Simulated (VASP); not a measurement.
Set up this calculation in VASP 6.6.1, as the native input.

```
Task                   : single point
Functional             : PBE
Potentials or basis    : VASP PAW PBE potentials, release 64 (Li_sv, S)
Cutoff                 : 750 eV
k mesh                 : 4 × 4 × 4
Occupations            : gaussian, width 0.01 eV
Spin                   : no spin polarisation
Dipole correction      : no
Further INCAR settings : ALGO = Normal; EDIFF = 1e-06; NBANDS = 13
```

The structure of Li2S lies in POSCAR:

```
Li2S
1.0
    0.0006900000      2.8385200000      2.8748800000
    2.8289000000     -0.0325400000      2.9081100000
    2.8066300000      2.8494700000     -0.0102600000
Li S
2 1
Direct
    0.2144700000      0.2740400000      0.2569000000
    0.7345200000      0.7468200000      0.7911200000
    0.0220700000      0.0121600000      0.0014900000
```

The input as run:

INCAR

```
PREC = Accurate ; ENCUT = 750
EDIFF = 1E-6 ; ISMEAR = 0
SIGMA = 0.01 ; LREAL = F
LASPH = T ; NELM = 120
ALGO = Normal ; ISIF = 2
LWAVE = F ; LCHARG = F
GGA = PE ; NBANDS = 13
GGA_COMPAT = F
```

KPOINTS

```
Automatic mesh
0
Gamma
  4 4 4
```

Potentials or basis: VASP PAW PBE potentials, release 64 (Li_sv, S).

Run with:

```console
$ cat potpaw_PBE.64/Li_sv/POTCAR potpaw_PBE.64/S/POTCAR > POTCAR
$ mpirun -np 1 vasp_std > vasp.out
```

It gave:

| Item | Value |
| --- | --- |
| Pressure | 0.4 GPa |
| Largest force | 0.607 eV/Å |
| Band gap on the k mesh | 3.20 eV, indirect (least direct gap 4.08 eV) |

Caveat: the k points lie up to 0.48 Å⁻¹ apart.

Wall time 43 s on 1 thread of Intel Xeon 8259CL (shared host), peak memory 0.21 GiB.
